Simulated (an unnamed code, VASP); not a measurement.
**Hf3SnS4: VASP beside the unnamed code**

```
Hf Sn S
1.0
     5.38814    0.00000    0.00000
     0.00000    5.38814    0.00000
     0.00000    0.00000    5.38814
Hf Sn S
3 1 4
Direct
  0.00000 0.50000 0.50000
  0.50000 0.00000 0.50000
  0.50000 0.50000 0.00000
  0.50000 0.50000 0.50000
  0.50000 0.00000 0.00000
  0.00000 0.50000 0.00000
  0.00000 0.00000 0.50000
  0.00000 0.00000 0.00000
```

Alike in both runs: functional PBE; k mesh 2 × 2 × 2; occupations gaussian, width 0.15 eV; no spin polarisation.

The unnamed code relaxed the structure, and its values are those at the end. VASP's run is a single point on that final structure, the one shown.

```csv
,VASP,unnamed code
version,VASP 6.6.1,unnamed code
potentials or method,"VASP PAW PBE potentials, release 64 (Hf_pv, Sn_d, S)","scalar-relativistic, plane waves, PAW"
plane-wave cutoff (eV),500,420
valence electrons in the cell,68,116
```

The unnamed code gave:

| Quantity | Value |
| --- | --- |
| gap on the k mesh at the Fermi level (eV) | none |
| pressure (GPa) | -0.1 |

**Question.** What did VASP give for the same quantities?

**Answer.** gap on the k mesh at the Fermi level (eV): none; pressure (GPa): -0.7.

A gap of «none» marks a metal or a gap that the smearing closes. The functional is the same, so the differences come from potentials, cutoffs and numerics. VASP's potentials hold 68 valence electrons a cell and the unnamed code's 116, so a difference there can come from the potentials and not from the codes.

The k mesh is coarse, so the values compare programs but aren't converged. Neither program's run includes spin-orbit coupling.

How long it took:

- unnamed code: 14 s of wall time on 1 thread of an Intel Xeon at 2.7 GHz, started by `dft run input.yaml --threads 1 --pin off --max-ram 2560MiB --backend cpu --events-out ev --progress --plain --runs-dir out`.

Each time is that of a single run on a shared host, so it is rough. The unnamed code's time covers its whole relaxation, of 3 steps. The unnamed code was a development build. These times show the scale of the cost.
